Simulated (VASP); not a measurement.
A run of VASP 6.6.1:

The input INCAR:

```
PREC = Accurate ; ENCUT = 520
EDIFF = 1E-6 ; ISMEAR = 0
SIGMA = 0.2 ; LREAL = False
LASPH = True ; NELM = 100
ALGO = Normal ; ISIF = 2
LWAVE = False ; LCHARG = True
GGA = PE ; LELF = True
LVHAR = True ; NBANDS = 24
```

The input KPOINTS:

```
Automatic mesh
0
Gamma
  6 6 6
```

The input POSCAR:

```
LaBe2
1.0
   -2.0763397729      2.0763397729      6.7139854573
    2.0763397729     -2.0763397729      6.7139854573
    2.0763397729      2.0763397729     -6.7139854573
La Be
2 4
Direct
    0.7500000000      0.2500000000      0.5000000000
    0.0000000000      0.0000000000      0.0000000000
    0.1657603314      0.6657603314      0.5000000000
    0.5842396686      0.5842396686      0.0000000000
    0.3342396686      0.8342396686      0.5000000000
    0.4157603314      0.4157603314      0.0000000000
```

Potentials or basis: VASP PAW PBE potentials, release 64 (La, Be).

Command:

```bash
$ cat potpaw_PBE.64/La/POTCAR potpaw_PBE.64/Be/POTCAR > POTCAR
$ mpirun -np 1 vasp_std > vasp.out
```

Hardware: 1 thread of Intel(R) Xeon(R) 6975P-C (Granite Rapids) (shared host).

Task: Estimate the wall time of this run.

Result: Wall time 2.5 min on 1 thread of Intel(R) Xeon(R) 6975P-C (Granite Rapids), with other jobs on the host, peak memory 0.46 GiB. Counts: scf iterations 13, k points 30.
